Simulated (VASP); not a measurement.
# La6N (P-3m1) in VASP: a series of runs, part 2 of 2

VASP 6.6.1. The steps go on from the part before.

**3. Relaxation of cell and atoms, PBE**

This run uses another cell than the first one, of 32.14 Å³/atom.

Input file INCAR:

```
PREC     = Accurate       # precision mode
ENCUT    = 600            # plane-wave cutoff, eV
EDIFF    = 1E-6           # SCF threshold, eV
ISMEAR   = 0              # smearing method
SIGMA    = 0.1            # smearing width, eV
LREAL    = False          # projectors in reciprocal space
LASPH    = True           # aspherical terms in the spheres
NELM     = 60             # most SCF steps
ALGO     = Normal         # electronic algorithm
ISIF     = 3              # what is computed and relaxed
LWAVE    = False          # write WAVECAR
LCHARG   = False          # write CHGCAR
GGA      = PE             # functional
IBRION   = 2              # ionic algorithm
NSW      = 100            # ionic steps
EDIFFG   = -0.01          # ionic threshold
```

Input file KPOINTS:

```
Automatic mesh
0
Gamma
  12 12 2
```

Input file POSCAR:

```
La6N
1.0
    3.7355625272      0.0000000000      0.0000000000
   -1.8677812636      3.2350920460      0.0000000000
    0.0000000000      0.0000000000     18.6163787383
La N
6 1
Direct
    0.6666666667      0.3333333333      0.4193534700
    0.3333333333      0.6666666667      0.5806465300
    0.3333333333      0.6666666667      0.0749260529
    0.6666666667      0.3333333333      0.9250739471
    0.0000000000      0.0000000000      0.7380443670
    0.0000000000      0.0000000000      0.2619556330
    0.0000000000      0.0000000000      0.0000000000
```

Potentials or basis: VASP PAW PBE potentials, release 64 (La, N).

Command:

```
cat potpaw_PBE.64/La/POTCAR potpaw_PBE.64/N/POTCAR > POTCAR
mpirun -np 1 vasp_std > vasp.out
```

OUTCAR:

```text
PREC = Accurate
   ENCUT = 600
   EDIFF = 1E-6
   ISMEAR = 0
   LREAL = False
   LASPH = True
   NELM = 60
   ISIF = 3
   GGA = PE
   IBRION = 2
   NSW = 100
   EDIFFG = -0.01

 ion  position               nearest neighbor table
   1  0.667  0.333  0.419-   6 3.64   6 3.64   6 3.64
   2  0.333  0.667  0.581-   5 3.64   5 3.64   5 3.64
   3  0.333  0.667  0.075-   7 2.57   7 2.57   7 2.57   4 3.53   4 3.53   4 3.53
   4  0.667  0.333  0.925-   7 2.57   7 2.57   7 2.57   3 3.53   3 3.53   3 3.53
   5  0.000  0.000  0.738-   2 3.64   2 3.64   2 3.64
   6  0.000  0.000  0.262-   1 3.64   1 3.64   1 3.64
   7  0.000  0.000  0.000-   3 2.57   4 2.57   4 2.57   3 2.57   4 2.57   3 2.57

  LATTYP: Found a hexagonal cell.
 ALAT       =     3.7355625272
 C/A-ratio  =     4.9835543115

  Lattice vectors:

 A1 = (   3.7355625272,   0.0000000000,   0.0000000000)
 A2 = (  -1.8677812636,   3.2350920460,   0.0000000000)
 A3 = (   0.0000000000,   0.0000000000,  18.6163787383)

Analysis of symmetry for initial positions (statically):
=====================================================================
 Subroutine PRICEL returns:
 Original cell was already a primitive cell.

 Routine SETGRP: Setting up the symmetry group for a
 hexagonal supercell.

 Subroutine GETGRP returns: Found 12 space group operations
 (whereof 12 operations were pure point group operations)
 out of a pool of 24 trial point group operations.

The static configuration has the point symmetry D_3d.

Analysis of symmetry for dynamics (positions and initial velocities):
=====================================================================
 Subroutine PRICEL returns:
[... 149 lines left out ...]
   LRPA    =     F    only Hartree local field effects (RPA)
 conjugate gradient relaxation of ions
 non-spin polarized calculation
 Gauss-broadening in eV      SIGMA  =   0.10
  energy-cutoff  :      600.00
  volume of cell :      224.98
 maximum number of plane-waves:      7564
 NGX is ok and might be reduce to    30

--------------------------------------- Ionic step        1  -------------------------------------------

 number of electron      70.9999997 magnetization

 Free energy of the ion-electron system (eV)
  ---------------------------------------------------
  ext. energy  EPLUGINS =         0.00000000
  ---------------------------------------------------
  free energy    TOTEN  =       -40.28813448 eV

  energy without entropy =      -40.25071782  energy(sigma->0) =      -40.26942615

------------------------ aborting loop because EDIFF is reached ----------------------------------------

  FORCE on cell =-STRESS in cart. coord.  units (eV):
  Direction    XX          YY          ZZ          XY          YZ          ZX
  --------------------------------------------------------------------------------------
  -------------------------------------------------------------------------------------
  Total       -0.5806975     -0.5806975      1.7396064      0.0000000      0.0000000      0.0000000
  in kB       -4.1354490     -4.1354490     12.3886428      0.0000000      0.0000000      0.0000000
  external PRESSURE =       1.3725816 kB  Pullay stress =       0.0000000 kB
[... 104 lines left out ...]
  FREE ENERGIE OF THE ION-ELECTRON SYSTEM (eV)
  ---------------------------------------------------
  free  energy   TOTEN  =       -40.3090065584 eV

  energy  without entropy=      -40.2717886733  energy(sigma->0) =      -40.29039762

[... ionic steps 4 to 8 ...]

--------------------------------------- Ionic step        9  -------------------------------------------

 number of electron      71.0000001 magnetization

------------------------ aborting loop because EDIFF is reached ----------------------------------------
[... 77 lines left out ...]
--------------------------------------- Ionic step       11  -------------------------------------------

 number of electron      71.0000001 magnetization

 Free energy of the ion-electron system (eV)
  ---------------------------------------------------
  ext. energy  EPLUGINS =         0.00000000
  ---------------------------------------------------
  free energy    TOTEN  =       -40.31217686 eV

  energy without entropy =      -40.27613464  energy(sigma->0) =      -40.29415575

 E-fermi :   7.9171     XC(G=0):  -9.6451

 val. band max:        7.9125205748   @ k =   0.3333   0.3333   0.0000
 cond. band min:       7.9259826486   @ k =   0.2500   0.0833   0.0000
 fundamental gap:      0.0134620738
 Fermi energy:         7.9171232630

 k-point     1 :       0.0000    0.0000    0.0000
  band No.  band energies     occupation
      1     -24.9318      2.00000
      2     -24.9166      2.00000
      3     -24.7936      2.00000
      4     -24.7786      2.00000
      5     -24.7122      2.00000
      6     -24.5782      2.00000
[... 1069 lines left out ...]
     41       9.0820      0.00000
     42       9.1456      0.00000

 [... further k-points ...]
[... 5 lines left out ...]
  --------------------------------------------------------------------------------------
  -------------------------------------------------------------------------------------
  Total        0.0009659      0.0009659     -0.0056096     -0.0000000      0.0000000     -0.0000000
  in kB        0.0068283      0.0068283     -0.0396575     -0.0000000      0.0000000     -0.0000000
  external PRESSURE =      -0.0086669 kB  Pullay stress =       0.0000000 kB
[... 22 lines left out ...]
  FREE ENERGIE OF THE ION-ELECTRON SYSTEM (eV)
  ---------------------------------------------------
  free  energy   TOTEN  =       -40.3121768621 eV

  energy  without entropy=      -40.2761346355  energy(sigma->0) =      -40.29415575

 reached required accuracy - stopping structural energy minimisation
```

CONTCAR:

```text
La6N
   1.00000000000000
     3.7084459192140127    0.0000000000000000    0.0000000000000000
    -1.8542229596070063    3.2116083746192432    0.0000000000000000
     0.0000000000000000   -0.0000000000000003   19.0284740127362575
  La              N
     6     1
Direct
     0.6666666667000030    0.3333333332999970    0.4185270369348030
     0.3333333332999970    0.6666666667000030    0.5814729630651971
     0.3333333332999970    0.6666666667000030    0.0742542098938527
     0.6666666667000030    0.3333333332999970    0.9257457901061473
     1.0000000000000000    1.0000000000000000    0.7376629012755386
     0.0000000000000000    0.0000000000000000    0.2623370987244615
     0.0000000000000000    1.0000000000000000    0.0000000000000000

  0.00000000E+00  0.00000000E+00  0.00000000E+00
  0.00000000E+00  0.00000000E+00  0.00000000E+00
  0.00000000E+00  0.00000000E+00  0.00000000E+00
  0.00000000E+00  0.00000000E+00  0.00000000E+00
  0.00000000E+00  0.00000000E+00  0.00000000E+00
  0.00000000E+00  0.00000000E+00  0.00000000E+00
  0.00000000E+00  0.00000000E+00  0.00000000E+00
```

Run time: 40 min. Hardware: 1 thread of Intel Xeon 6975P-C (Granite Rapids), shared host; peak memory 0.62 GiB.

Results:

```
Free energy                           : -40.3122 eV
Relaxed volume                        : 32.38 Å³/atom
Relaxed cell                          : a = 3.708 Å, b = 3.708 Å, c = 19.028 Å, α = 90.00°, β = 90.00°, γ = 120.00°
Space group after relaxing (to 0.1 Å) : P-3m1 (No. 164)
Energy gained by relaxing             : 3.4 meV/atom
Ionic steps                           : 11
Pressure after relaxing               : 0.0 GPa
Largest force after relaxing          : 0.009 eV/Å
Band gap on the k mesh                : zero (an odd number of electrons rules out a gap without spin polarisation)
```

Forces in eV/Å, atoms in the order of the input:
```
La   0.000  0.000 -0.008
La   0.000  0.000  0.008
La   0.000  0.000  0.009
La   0.000  0.000 -0.009
La   0.000  0.000  0.003
La   0.000  0.000 -0.003
N    0.000  0.000  0.000
```

The path:
```tsv
step	energy change (eV)	largest force (eV/Å)	pressure (GPa)	volume (Å³)
1	0.0000	0.0795	0.14	224.98
2	-0.0181	0.0730	-0.04	225.86
3	-0.0209	0.1450	-0.13	226.32
4	-0.0229	0.0501	0.09	225.49
5	-0.0229	0.0352	0.13	225.35
6	-0.0237	0.0215	0.06	226.06
7	-0.0240	0.0144	0.00	226.58
8	-0.0240	0.0142	0.00	226.67
9	-0.0240	0.0135	-0.01	226.73
10	-0.0240	0.0146	-0.02	226.70
11	-0.0240	0.0089	0.00	226.63
```

Final structure:
```
La N
1.0
     3.70845    0.00000    0.00000
    -1.85422    3.21161    0.00000
     0.00000    0.00000   19.02847
La N
6 1
Direct
  0.66667 0.33333 0.41853
  0.33333 0.66667 0.58147
  0.33333 0.66667 0.07425
  0.66667 0.33333 0.92575
  0.00000 0.00000 0.73766
  0.00000 0.00000 0.26234
  0.00000 0.00000 0.00000
```

Levels at points of the mesh, in eV from the Fermi level:
```tsv
k point	band 32	band 33	band 34	band 35	band 36	band 37	band 38	band 39	band 40	band 41
(0.00, 0.00, 0.00)	-1.68	-0.93	-0.17	0.53	0.79	1.02	1.13	1.36	1.37	1.37
(0.50, 0.00, 0.00)	-1.35	-1.13	-0.99	-0.75	-0.29	0.54	0.69	0.75	1.27	1.38
(0.00, 0.00, 0.50)	-1.69	-0.87	-0.30	0.73	0.74	0.95	0.95	1.37	1.37	1.38
(0.50, 0.00, 0.50)	-1.25	-1.22	-1.05	-0.65	-0.16	0.39	0.59	0.90	1.14	1.21
```

Caveat: spin-orbit coupling is left out, which moves the levels of the heavy elements.
